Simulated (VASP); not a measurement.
# Ta (Im-3m) in VASP: settings compared

The runs below take Ta through single point, with r2SCAN+rVV10, r2SCAN.

All numbers are computed with VASP 6.6.1; they aren't measurements. Logs are shortened: lines on timing, memory, paths and dates and some standing lists are left out, and cuts for length are marked.

## Step 1: The cell of the first run

It takes space group Im-3m (No. 229, cubic). The conventional cell has a = 3.295 Å, b = 3.295 Å, c = 3.295 Å, α = 90.00°, β = 90.00°, γ = 90.00°. Ta (site symmetry m-3m) has 14 Ta at 2.85 to 3.30 Å within 3.8 Å.

## Step 2: Single point, r2SCAN+rVV10

The input, POSCAR:

```
Ta
1.0
   -1.6477334419      1.6477334419      1.6477334419
    1.6477334419     -1.6477334419      1.6477334419
    1.6477334419      1.6477334419     -1.6477334419
Ta
1
Direct
    0.0000000000      0.0000000000      0.0000000000
```

The input, INCAR.step1:

```
PREC = Accurate ; ENCUT = 550
ISMEAR = -1 ; SIGMA = 0.1
LREAL = False ; LASPH = True
NELM = 120 ; NBANDS = 12
GGA = PE ; ALGO = Normal
EDIFF = 1E-5 ; LWAVE = True
LCHARG = False ; GGA_COMPAT = False
```

The input, INCAR.step2:

```
PREC = Accurate ; ENCUT = 550
EDIFF = 1E-6 ; ISMEAR = -1
SIGMA = 0.1 ; LREAL = False
LASPH = True ; NELM = 120
ALGO = Normal ; ISIF = 2
LWAVE = False ; LCHARG = False
METAGGA = R2SCAN ; LMIXTAU = True
LUSE_VDW = True ; IVDW_NL = 2
BPARAM = 11.95 ; CPARAM = 0.0093
NBANDS = 12 ; ISTART = 1
GGA_COMPAT = False
```

The input, KPOINTS:

```
Automatic mesh
0
Gamma
  12 12 12
```

Potentials or basis: VASP PAW PBE potentials, release 64 (Ta_pv).

On the command line:

```console
$ cat potpaw_PBE.64/Ta_pv/POTCAR > POTCAR
$ cp INCAR.step1 INCAR
$ mpirun -np 1 vasp_std > vasp.out
$ cp INCAR.step2 INCAR
$ mpirun -np 1 vasp_std > vasp.out
```

OUTCAR:

```text
PREC = Accurate
   ENCUT = 550
   EDIFF = 1E-6
   ISMEAR = -1
   LREAL = False
   LASPH = True
   NELM = 120
   ISIF = 2
   METAGGA = R2SCAN
   IVDW_NL = 2
   BPARAM = 11.95
   ISTART = 1

 ion  position               nearest neighbor table
   1  0.000  0.000  0.000-

  LATTYP: Found a body centered cubic cell.
 ALAT       =     3.2954668838

  Lattice vectors:

 A1 = (  -1.6477334419,   1.6477334419,   1.6477334419)
 A2 = (   1.6477334419,  -1.6477334419,   1.6477334419)
 A3 = (   1.6477334419,   1.6477334419,  -1.6477334419)

Analysis of symmetry for initial positions (statically):
=====================================================================
 Subroutine PRICEL returns:
 Original cell was already a primitive cell.

 Routine SETGRP: Setting up the symmetry group for a
 body centered cubic supercell.

 Subroutine GETGRP returns: Found 48 space group operations
 (whereof 48 operations were pure point group operations)
 out of a pool of 48 trial point group operations.

The static configuration has the point symmetry O_h .

Analysis of symmetry for dynamics (positions and initial velocities):
=====================================================================
 Subroutine PRICEL returns:
 Original cell was already a primitive cell.

 Routine SETGRP: Setting up the symmetry group for a
 body centered cubic supercell.

 Subroutine GETGRP returns: Found 48 space group operations
 (whereof 48 operations were pure point group operations)
 out of a pool of 48 trial point group operations.

The dynamic configuration has the point symmetry O_h .

 Subroutine INISYM returns: Found 48 space group operations
 (whereof 48 operations are pure point group operations),
 and found     1 'primitive' translations

----------------------------------------------------------------------------------------

                                     Primitive cell

  volume of cell :      17.8946

  direct lattice vectors                    reciprocal lattice vectors
    -1.647733442  1.647733442  1.647733442     0.000000000  0.303447140  0.303447140
     1.647733442 -1.647733442  1.647733442     0.303447140  0.000000000  0.303447140
     1.647733442  1.647733442 -1.647733442     0.303447140  0.303447140  0.000000000

  length of vectors
     2.853958039  2.853958039  2.853958039     0.429139060  0.429139060  0.429139060

[... 84 lines left out ...]
   ISIF   =      2    stress and relaxation
   ISYM   =      2    0-nonsym 1-usesym 2-fastsym
   POTIM  = 0.5000    time-step for ionic-motion
   TEBEG  =    0.0;   TEEND  =   0.0 temperature during run
   PSTRESS=    0.0 pullay stress
   NELECT =      11.0000    total number of electrons
   NUPDOWN=      -1.0000    fix difference up-down
   EMIN   =  10.00;   EMAX   =-10.00  energy-range for DOS
   EFERMI =   0.00;   METHOD = LEGACY
   ISMEAR =    -1;   SIGMA  =   0.10  broadening in eV -4-tet -1-fermi 0-gaus
   EFERMI_NEDOS =   21; number of points for ismear=-14 and -15
   IALGO  =     38    algorithm
   IMIX   =      4    mixing-type and parameters
     AMIX     =   0.40;   BMIX     =  1.00
     AMIX_MAG =   1.60;   BMIX_MAG =  1.00
  volume/ion in A,a.u.               =      17.89       120.76
  Fermi-wavevector in a.u.,A,eV,Ry     =   1.391977  2.630455 26.362654  1.937600
  Thomas-Fermi vector in A             =   2.515764
   LORBIT       =      0    0 simple, 1 ext, 2 COOP (PROOUT), +10 PAW based schemes
   METAGGA = R2SCAN    functional components
   LHFCALC =     F    Hartree Fock is set to
   AEXX    =    0.0000 exact exchange contribution
   IVDW_NL    =     2    kernel type
   BPARAM     =11.9500
   IVDW    =     0    specifies the selected vdW correction
   LEPSILON=     F    determine dielectric tensor
   LRPA    =     F    only Hartree local field effects (RPA)
 non-spin polarized calculation
  energy-cutoff  :      550.00
  volume of cell :       17.89
 maximum number of plane-waves:       543
 NGX is ok and might be reduce to    24

 number of electron      11.0000002 magnetization

 Free energy of the ion-electron system (eV)
  ---------------------------------------------------
  ext. energy  EPLUGINS =         0.00000000
  ---------------------------------------------------
  free energy    TOTEN  =       -48.42270351 eV

  energy without entropy =      -48.37438665  energy(sigma->0) =      -48.39854508

 E-fermi :   5.3566     XC(G=0): -13.8265

 val. band max:        5.3245903966   @ k =   0.1667   0.0833  -0.0000
 cond. band min:       5.3601128623   @ k =  -0.1667   0.2500   0.0833
 fundamental gap:      0.0355224657
 Fermi energy:         5.3565671400

 k-point     1 :       0.0000    0.0000    0.0000
  band No.  band energies     occupation
      1     -28.8006      2.00000
      2     -28.8006      2.00000
      3     -28.8006      2.00000
      4      -3.0004      2.00000
      5       6.2149      0.00037
      6       6.2149      0.00037
      7       6.2149      0.00037
      8       9.7296      0.00000
      9       9.7296      0.00000
     10      17.5354      0.00000
     11      21.1641      0.00000
     12      21.1641      0.00000
[... 331 lines left out ...]
 k-point    24 :       0.4167    0.0833    0.0833
  band No.  band energies     occupation
      1     -29.9819      2.00000
      2     -29.2642      2.00000
      3     -28.8938      2.00000
      4       1.4218      2.00000
      5       3.6845      2.00000
      6       6.1673      0.00060
      7       9.8718      0.00000
      8      10.7271      0.00000
      9      14.5424      0.00000
     10      16.6705      0.00000
     11      17.5461      0.00000
     12      18.6546      0.00000

 [... further k-points ...]

------------------------ aborting loop because EDIFF is reached ----------------------------------------

  FORCE on cell =-STRESS in cart. coord.  units (eV):
  Direction    XX          YY          ZZ          XY          YZ          ZX
  --------------------------------------------------------------------------------------
  -------------------------------------------------------------------------------------
  Total        0.1515483      0.1515483      0.1515483      0.0000000     -0.0000000      0.0000000
  in kB       13.5687815     13.5687815     13.5687815      0.0000000     -0.0000000      0.0000000
  external PRESSURE =      13.5687815 kB  Pullay stress =       0.0000000 kB

 VOLUME and BASIS-vectors are now :
 -----------------------------------------------------------------------------
  energy-cutoff  :      550.00
  volume of cell :       17.89
      direct lattice vectors                 reciprocal lattice vectors
    -1.647733442  1.647733442  1.647733442     0.000000000  0.303447140  0.303447140
     1.647733442 -1.647733442  1.647733442     0.303447140  0.000000000  0.303447140
     1.647733442  1.647733442 -1.647733442     0.303447140  0.303447140  0.000000000

 POSITION                                       TOTAL-FORCE (eV/Angst)
 -----------------------------------------------------------------------------------
      0.00000      0.00000      0.00000         0.000000     -0.000000      0.000000
 -----------------------------------------------------------------------------------
    total drift:                               -0.000000      0.000000      0.000000

  FREE ENERGIE OF THE ION-ELECTRON SYSTEM (eV)
  ---------------------------------------------------
  free  energy   TOTEN  =       -48.4227035105 eV

  energy  without entropy=      -48.3743866516  energy(sigma->0) =      -48.39854508
```

OSZICAR.step1:

```text
N       E                     dE             d eps       ncg     rms          rms(c)
DAV:   1     0.639549312336E+02    0.63955E+02   -0.62974E+03  1728   0.911E+02
DAV:   2    -0.112321269816E+02   -0.75187E+02   -0.73377E+02  1916   0.252E+02
DAV:   3    -0.122755668690E+02   -0.10434E+01   -0.10333E+01  2036   0.283E+01
DAV:   4    -0.122782570300E+02   -0.26902E-02   -0.26899E-02  1944   0.159E+00
DAV:   5    -0.122782668505E+02   -0.98205E-05   -0.98205E-05  2056   0.894E-02    0.136E+01
DAV:   6    -0.119306677215E+02    0.34760E+00   -0.27849E-01  2028   0.573E+00    0.666E+00
DAV:   7    -0.118270488504E+02    0.10362E+00   -0.25261E-01  1976   0.505E+00    0.392E-01
DAV:   8    -0.118260410314E+02    0.10078E-02   -0.61073E-03  1856   0.745E-01    0.164E-01
DAV:   9    -0.118259818899E+02    0.59141E-04   -0.20867E-04  2004   0.154E-01    0.266E-02
DAV:  10    -0.118259748805E+02    0.70094E-05   -0.42653E-06  1208   0.238E-02
   1 F= -.11825975E+02 E0= -.11802185E+02  d E =-.475794E-01
```

Run time: 1.9 min. Hardware: 1 thread of Intel Xeon 8259CL, shared host; peak memory 0.23 GiB.

What came out:

* Free energy: -48.4227 eV
* Pressure: 1.4 GPa
* Band gap on the k mesh: zero (an odd number of electrons rules out a gap without spin polarisation)

Levels at points of the mesh, in eV from the Fermi level:
| k point | band 3 | band 4 | band 5 | band 6 | band 7 | band 8 | band 9 | band 10 |
| --- | --- | --- | --- | --- | --- | --- | --- | --- |
| (0.00, 0.00, 0.00) | -34.16 | -8.36 | 0.86 | 0.86 | 0.86 | 4.37 | 4.37 | 12.18 |
| (0.50, 0.00, 0.00) | -34.17 | -4.58 | -1.57 | 1.50 | 4.25 | 5.33 | 8.18 | 12.15 |
| (0.50, 0.50, 0.50) | -35.03 | -3.98 | -3.98 | 7.20 | 7.20 | 7.20 | 9.08 | 9.08 |

Caveat: the PAW data sets were made with another functional, which shifts forces and pressure a little; spin-orbit coupling is left out, which moves the levels of the heavy elements.

## Step 3: Single point, r2SCAN

This run uses another cell than the first one, of 18.06 Å³/atom.

The input, POSCAR:

```
Ta
1.0
   -1.6528848837      1.6528848837      1.6528848837
    1.6528848837     -1.6528848837      1.6528848837
    1.6528848837      1.6528848837     -1.6528848837
Ta
1
Direct
    0.0000000000      0.0000000000      0.0000000000
```

The input, INCAR.step1:

```
ALGO = Normal
EDIFF = 1E-5
ENCUT = 550
GGA = PE
GGA_COMPAT = F
ISMEAR = -1
LASPH = T
LCHARG = F
LREAL = F
LWAVE = T
NBANDS = 12
NELM = 120
PREC = Accurate
SIGMA = 0.1
```

The input, INCAR.step2:

```
ALGO = Normal
EDIFF = 1E-6
ENCUT = 550
GGA_COMPAT = F
ISIF = 2
ISMEAR = -1
ISTART = 1
LASPH = T
LCHARG = F
LMIXTAU = T
LREAL = F
LWAVE = F
METAGGA = R2SCAN
NBANDS = 12
NELM = 120
PREC = Accurate
SIGMA = 0.1
```

The input, KPOINTS:

```
k-points
0
Gamma
  12 12 12
```

Potentials or basis: VASP PAW PBE potentials, release 64 (Ta_pv).

On the command line:

```console
$ cat potpaw_PBE.64/Ta_pv/POTCAR > POTCAR
$ cp INCAR.step1 INCAR
$ mpirun -np 1 vasp_std > vasp.out
$ cp INCAR.step2 INCAR
$ mpirun -np 1 vasp_std > vasp.out
```

Run time: 75 s. Hardware: 1 thread of Intel Xeon 8259CL, shared host; peak memory 0.15 GiB.

The run converged. Its results:

- Free energy: -48.5953 eV
- Pressure: 0.6 GPa
- Band gap on the k mesh: zero (an odd number of electrons rules out a gap without spin polarisation)

Levels at points of the mesh, in eV from the Fermi level:
| k point | band 3 | band 4 | band 5 | band 6 | band 7 | band 8 | band 9 | band 10 |
| --- | --- | --- | --- | --- | --- | --- | --- | --- |
| (0.00, 0.00, 0.00) | -34.22 | -8.31 | 0.85 | 0.85 | 0.85 | 4.33 | 4.33 | 12.12 |
| (0.50, 0.00, 0.00) | -34.23 | -4.54 | -1.55 | 1.47 | 4.20 | 5.26 | 8.07 | 12.08 |
| (0.50, 0.50, 0.50) | -35.07 | -3.92 | -3.92 | 7.10 | 7.10 | 7.10 | 9.00 | 9.00 |

Caveat: the PAW data sets were made with another functional, which shifts forces and pressure a little; spin-orbit coupling is left out, which moves the levels of the heavy elements.

The gap in the log of VASP goes by the Fermi energy; the results here count the filled bands.